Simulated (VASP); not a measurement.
# BiTe (P-3m1) in VASP: settings compared, part 3 of 3

VASP 6.6.1. The steps go on from the part before.

**4. Electric field gradients, PBEsol**

Contents of INCAR:

```
ALGO     = Normal         # electronic algorithm
EDIFF    = 1E-8           # SCF threshold, eV
ENCUT    = 520            # plane-wave cutoff, eV
GGA      = PS             # functional
ISIF     = 2              # what is computed and relaxed
ISMEAR   = -1             # smearing method
KPAR     = 4            
LASPH    = T              # aspherical terms in the spheres
LCHARG   = F              # write CHGCAR
LEFG     = T            
LREAL    = F              # projectors in reciprocal space
LWAVE    = F              # write WAVECAR
NBANDS   = 75             # bands
NELM     = 60             # most SCF steps
PREC     = Accurate       # precision mode
SIGMA    = 0.05           # smearing width, eV
```

Contents of KPOINTS:

```
k-points
0
Gamma
  11 11 2
```

Contents of POSCAR:

```
BiTe
1.0
    4.4219981227      0.0000000000      0.0000000000
   -2.2109990613      3.8295627097      0.0000000000
    0.0000000000      0.0000000000     24.0500000000
Bi Te
6 6
Direct
    0.0000000000      0.0000000000      0.1247650301
    0.0000000000      0.0000000000      0.8752349699
    0.3333333333      0.6666666667      0.2916185139
    0.6666666667      0.3333333333      0.7083814861
    0.6666666667      0.3333333333      0.4649501255
    0.3333333333      0.6666666667      0.5350498745
    0.3333333333      0.6666666667      0.0535933258
    0.6666666667      0.3333333333      0.9464066742
    0.6666666667      0.3333333333      0.2087189294
    0.3333333333      0.6666666667      0.7912810706
    0.0000000000      0.0000000000      0.3636049667
    0.0000000000      0.0000000000      0.6363950333
```

Potentials or basis: VASP PAW PBE potentials, release 64 (Bi_d, Te).

On the command line:

```console
$ cat potpaw_PBE.64/Bi_d/POTCAR potpaw_PBE.64/Te/POTCAR > POTCAR
$ mpirun -np 4 vasp_std > vasp.out
```

OUTCAR:

```text
EDIFF = 1E-8
   ENCUT = 520
   GGA = PS
   ISIF = 2
   ISMEAR = -1
   LASPH = T
   LREAL = F
   NELM = 60
   PREC = Accurate

 ion  position               nearest neighbor table
   1  0.000  0.000  0.125-   7 3.07   7 3.07   7 3.07   9 3.25   9 3.25   9 3.25
   2  0.000  0.000  0.875-   8 3.07   8 3.07   8 3.07  10 3.25  10 3.25  10 3.25
   3  0.333  0.667  0.292-  11 3.08  11 3.08  11 3.08   9 3.24   9 3.24   9 3.24
   4  0.667  0.333  0.708-  12 3.08  12 3.08  12 3.08  10 3.24  10 3.24  10 3.24
   5  0.667  0.333  0.465-   6 3.06   6 3.06   6 3.06  11 3.53  11 3.53  11 3.53
   6  0.333  0.667  0.535-   5 3.06   5 3.06   5 3.06  12 3.53  12 3.53  12 3.53
   7  0.333  0.667  0.054-   1 3.07   1 3.07   1 3.07   8 3.63   8 3.63   8 3.63
   8  0.667  0.333  0.946-   2 3.07   2 3.07   2 3.07   7 3.63   7 3.63   7 3.63
   9  0.667  0.333  0.209-   3 3.24   3 3.24   3 3.24   1 3.25   1 3.25   1 3.25
  10  0.333  0.667  0.791-   4 3.24   4 3.24   4 3.24   2 3.25   2 3.25   2 3.25
  11  0.000  0.000  0.364-   3 3.08   3 3.08   3 3.08   5 3.53   5 3.53   5 3.53
  12  0.000  0.000  0.636-   4 3.08   4 3.08   4 3.08   6 3.53   6 3.53   6 3.53

  LATTYP: Found a hexagonal cell.
 ALAT       =     4.4219981227
 C/A-ratio  =     5.4387178223

  Lattice vectors:

 A1 = (   4.4219981227,   0.0000000000,   0.0000000000)
 A2 = (  -2.2109990613,   3.8295627097,   0.0000000000)
 A3 = (   0.0000000000,   0.0000000000,  24.0500000000)

Analysis of symmetry for initial positions (statically):
=====================================================================
 Subroutine PRICEL returns:
 Original cell was already a primitive cell.

 Routine SETGRP: Setting up the symmetry group for a
 hexagonal supercell.

 Subroutine GETGRP returns: Found 12 space group operations
 (whereof 12 operations were pure point group operations)
 out of a pool of 24 trial point group operations.

The static configuration has the point symmetry D_3d.

Analysis of symmetry for dynamics (positions and initial velocities):
=====================================================================
 Subroutine PRICEL returns:
 Original cell was already a primitive cell.

 Routine SETGRP: Setting up the symmetry group for a
 hexagonal supercell.

 Subroutine GETGRP returns: Found 12 space group operations
 (whereof 12 operations were pure point group operations)
 out of a pool of 24 trial point group operations.

The dynamic configuration has the point symmetry D_3d.

 Subroutine INISYM returns: Found 12 space group operations
 (whereof 12 operations are pure point group operations),
 and found     1 'primitive' translations

----------------------------------------------------------------------------------------

                                     Primitive cell

  volume of cell :     407.2704

  direct lattice vectors                    reciprocal lattice vectors
     4.421998123  0.000000000  0.000000000     0.226142113  0.130563210  0.000000000
    -2.210999061  3.829562710  0.000000000     0.000000000  0.261126420  0.000000000
     0.000000000  0.000000000 24.050000000     0.000000000  0.000000000  0.041580042

  length of vectors
[... 160 lines left out ...]
      2     -17.0389      2.00000
      3     -17.0389      2.00000
      4     -17.0389      2.00000
      5     -17.0291      2.00000
      6     -17.0290      2.00000
[... 1861 lines left out ...]
     74       9.0514      0.00000
     75       9.1029      0.00000

 [... further k-points ...]

------------------------ aborting loop because EDIFF is reached ----------------------------------------

  FORCE on cell =-STRESS in cart. coord.  units (eV):
  Direction    XX          YY          ZZ          XY          YZ          ZX
  --------------------------------------------------------------------------------------
  -------------------------------------------------------------------------------------
  Total       -1.0743739     -1.0743739     -1.3996881     -0.0000000      0.0000000      0.0000000
  in kB       -4.2265226     -4.2265226     -5.5062894     -0.0000000      0.0000000      0.0000000
  external PRESSURE =      -4.6531116 kB  Pullay stress =       0.0000000 kB

 VOLUME and BASIS-vectors are now :
 -----------------------------------------------------------------------------
  energy-cutoff  :      520.00
  volume of cell :      407.27
      direct lattice vectors                 reciprocal lattice vectors
     4.421998123  0.000000000  0.000000000     0.226142113  0.130563210  0.000000000
    -2.210999061  3.829562710  0.000000000     0.000000000  0.261126420  0.000000000
     0.000000000  0.000000000 24.050000000     0.000000000  0.000000000  0.041580042

 POSITION                                       TOTAL-FORCE (eV/Angst)
 -----------------------------------------------------------------------------------
      0.00000      0.00000      3.00060         0.000000      0.000000      0.001767
      0.00000      0.00000     21.04940        -0.000000     -0.000000     -0.001767
     -0.00000      2.55304      7.01343        -0.000000      0.000000     -0.001913
      2.21100      1.27652     17.03657         0.000000     -0.000000      0.001913
      2.21100      1.27652     11.18205        -0.000000     -0.000000      0.065475
     -0.00000      2.55304     12.86795         0.000000      0.000000     -0.065475
     -0.00000      2.55304      1.28892         0.000000     -0.000000      0.054450
      2.21100      1.27652     22.76108        -0.000000      0.000000     -0.054450
      2.21100      1.27652      5.01969        -0.000000      0.000000     -0.000052
     -0.00000      2.55304     19.03031         0.000000     -0.000000      0.000052
      0.00000      0.00000      8.74470        -0.000000     -0.000000     -0.038389
      0.00000      0.00000     15.30530         0.000000      0.000000      0.038389
 -----------------------------------------------------------------------------------
    total drift:                                0.000000     -0.000000     -0.000000

  FREE ENERGIE OF THE ION-ELECTRON SYSTEM (eV)
  ---------------------------------------------------
  free  energy   TOTEN  =       -49.2147707314 eV

  energy  without entropy=      -49.2117079661  energy(sigma->0) =      -49.21323935

 Electric field gradients (V/A^2)
---------------------------------------------------------------------
 ion       V_xx      V_yy      V_zz      V_xy      V_xz      V_yz
---------------------------------------------------------------------
   1      -5.076    -5.074    10.151     0.002     0.000    -0.000
   2      -5.076    -5.074    10.151     0.002     0.000    -0.000
   3     -14.090   -14.088    28.177     0.002     0.000    -0.000
   4     -14.090   -14.088    28.177     0.002     0.000    -0.000
   5     -33.842   -33.840    67.682     0.002    -0.000     0.000
   6     -33.842   -33.840    67.682     0.002    -0.000     0.000
   7       5.298     5.297   -10.595    -0.000    -0.000     0.000
   8       5.298     5.297   -10.595    -0.000    -0.000     0.000
   9     -37.574   -37.574    75.148    -0.000    -0.000     0.000
  10     -37.574   -37.574    75.148    -0.000    -0.000     0.000
  11      -2.182    -2.182     4.364    -0.000    -0.000     0.000
  12      -2.182    -2.182     4.364    -0.000    -0.000     0.000
---------------------------------------------------------------------

 Electric field gradients after diagonalization (V/A^2)
 (convention: |V_zz| > |V_xx| > |V_yy|)
----------------------------------------------------------------------
 ion       V_xx      V_yy      V_zz     asymmetry (V_yy - V_xx)/ V_zz
----------------------------------------------------------------------
   1      -5.077    -5.074    10.151       0.000
   2      -5.077    -5.074    10.151       0.000
   3     -14.090   -14.087    28.177       0.000
   4     -14.090   -14.087    28.177       0.000
   5     -33.843   -33.839    67.682       0.000
   6     -33.843   -33.839    67.682       0.000
   7       5.298     5.297   -10.595       0.000
   8       5.298     5.297   -10.595       0.000
   9     -37.574   -37.574    75.148       0.000
  10     -37.574   -37.574    75.148       0.000
  11      -2.182    -2.182     4.364       0.000
  12      -2.182    -2.182     4.364       0.000
----------------------------------------------------------------------

           NMR quadrupolar parameters

 Cq : quadrupolar parameter    Cq=e*Q*V_zz/h
 eta: asymmetry parameters     (V_yy - V_xx)/ V_zz
 Q  : nuclear electric quadrupole moment in mb (millibarn)
----------------------------------------------------------------------
 ion       Cq(MHz)       eta       Q (mb)
----------------------------------------------------------------------
   1       0.025       0.000       1.000
   2       0.025       0.000       1.000
   3       0.068       0.000       1.000
   4       0.068       0.000       1.000
   5       0.164       0.000       1.000
   6       0.164       0.000       1.000
   7      -0.026       0.000       1.000
   8      -0.026       0.000       1.000
   9       0.182       0.000       1.000
  10       0.182       0.000       1.000
  11       0.011       0.000       1.000
  12       0.011       0.000       1.000
----------------------------------------------------------------------
```

Run time: 6.3 min. Hardware: 4 MPI ranks of AMD EPYC 9R45 (Zen 5), shared host; peak memory 0.99 GiB.

Results:

```yaml
Free_energy: -49.2148 eV
Pressure: -0.5 GPa
Largest_force: 0.065 eV/Å
Band_gap_on_the_k_mesh: 0.15 eV (least direct gap 0.23 eV)
Largest_electric_field_gradient_by_atom: Bi +10.2, +28.2, +67.7 (each value once); Te -10.6, +75.1, +4.4 (each value once) V/Å²
```

Forces in eV/Å, atoms in the order of the input:
```
Bi   0.000  0.000  0.002
Bi   0.000  0.000 -0.002
Bi   0.000  0.000 -0.002
Bi   0.000  0.000  0.002
Bi   0.000  0.000  0.065
Bi   0.000  0.000 -0.065
Te   0.000  0.000  0.054
Te   0.000  0.000 -0.054
Te   0.000  0.000  0.000
Te   0.000  0.000  0.000
Te   0.000  0.000 -0.038
Te   0.000  0.000  0.038
```

Stress tensor (GPa, compression positive):
```
-0.42  0.00  0.00
 0.00 -0.42  0.00
 0.00  0.00 -0.55
```

Electric field gradients, principal values (V/Å²):
```tsv
atom	least	middle	greatest (by size)
1 Bi	-5.074	-5.077	10.151
2 Bi	-5.074	-5.077	10.151
3 Bi	-14.087	-14.090	28.177
4 Bi	-14.087	-14.090	28.177
5 Bi	-33.839	-33.843	67.682
6 Bi	-33.839	-33.843	67.682
7 Te	5.297	5.298	-10.595
8 Te	5.297	5.298	-10.595
9 Te	-37.574	-37.574	75.148
10 Te	-37.574	-37.574	75.148
11 Te	-2.182	-2.182	4.364
12 Te	-2.182	-2.182	4.364
```

Caveat: without QUAD_EFG the Cq values of the log hold for a quadrupole moment of 1 mb, not for the nuclei; the PAW data sets were made with another functional, which shifts forces and pressure a little; spin-orbit coupling is left out, which moves the levels of the heavy elements.

**5. The runs side by side**

```tsv
level	potentials or basis	cell	smearing	gap on the mesh (eV)	pressure (GPa)	largest force (eV/Å)
PBE	VASP PAW PBE potentials, release 64 (Bi_d, Te)	as given, atomic positions A	fermi-dirac 0.02 eV	0.01	1.6	1.25
LDA	VASP PAW LDA potentials, release 64 (Bi_d, Te)	as given, atomic positions B	fermi-dirac 0.05 eV	0.16	-1.5	0.15
PBEsol	VASP PAW PBE potentials, release 64 (Bi_d, Te)	as given, atomic positions B	fermi-dirac 0.05 eV	0.15	-0.5	0.07
```

Alike in all rows: task electric field gradients; no spin polarisation; k mesh 11 × 11 × 2; cutoff (eV) 520.

Caveats: spin-orbit coupling is left out, which moves the levels of the heavy elements; the smearing spreads over this small gap (at least some runs); forces of over 1 eV/Å act on the atoms, so gaps and moduli don't describe the material at rest (at least some runs); the PAW data sets were made with another functional, which shifts forces and pressure a little (at least some runs).

Total energies depend on the potentials used, so only differences within one code and one set of settings carry meaning.
